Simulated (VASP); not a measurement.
Wanted: the native input for a VASP 6.6.1 run.

```
Task                   : single point
Functional             : PBE
Potentials or basis    : VASP PAW PBE potentials, release 64 (Zr_sv, O)
Cutoff                 : 600 eV
k mesh                 : 2 × 2 × 2
Occupations            : fermi-dirac, width 0.05 eV
Spin                   : no spin polarisation
Dipole correction      : no
Further INCAR settings : ALGO = Normal; EDIFF = 1e-06; NBANDS = 60
```

The structure of ZrO2 lies in POSCAR:

```
ZrO2
1.0
    5.1487000000      0.0000000000      0.0000000000
    0.0000000000      5.2023000000      0.0000000000
   -0.8477618041      0.0000000000      5.2551587544
Zr O
4 8
Direct
    0.2762000000      0.4603000000      0.7090000000
    0.7238000000      0.9603000000      0.7910000000
    0.7238000000      0.5397000000      0.2910000000
    0.2762000000      0.0397000000      0.2090000000
    0.0694000000      0.1685000000      0.8463000000
    0.9306000000      0.6685000000      0.6537000000
    0.9306000000      0.8315000000      0.1537000000
    0.0694000000      0.3315000000      0.3463000000
    0.4490000000      0.7441000000      0.9792000000
    0.5510000000      0.2441000000      0.5208000000
    0.5510000000      0.2559000000      0.0208000000
    0.4490000000      0.7559000000      0.4792000000
```

These files were run (other wordings do the same):

INCAR

```
  ALGO = Normal
  EDIFF = 1E-6
  ENCUT = 600
  GGA = PE
  GGA_COMPAT = False
  ISIF = 2
  ISMEAR = -1
  LASPH = True
  LCHARG = False
  LREAL = False
  LWAVE = False
  NBANDS = 60
  NELM = 120
  PREC = Accurate
  SIGMA = 0.05
```

KPOINTS

```
k-points
0
Gamma
  2 2 2
```

Potentials or basis: VASP PAW PBE potentials, release 64 (Zr_sv, O).

Launch:

```sh
$ cat potpaw_PBE.64/Zr_sv/POTCAR potpaw_PBE.64/O/POTCAR > POTCAR
$ mpirun -np 1 vasp_std > vasp.out
```

It gave:

```yaml
Pressure: 5.1 GPa
Largest_force: 0.144 eV/Å
Band_gap_on_the_k_mesh: 3.66 eV (least direct gap 3.74 eV)
```

Caveat: the k points lie up to 0.62 Å⁻¹ apart.

Run time: 3.9 min on 1 thread of Intel Xeon 8259CL, with other jobs on the host, peak memory 0.29 GiB.
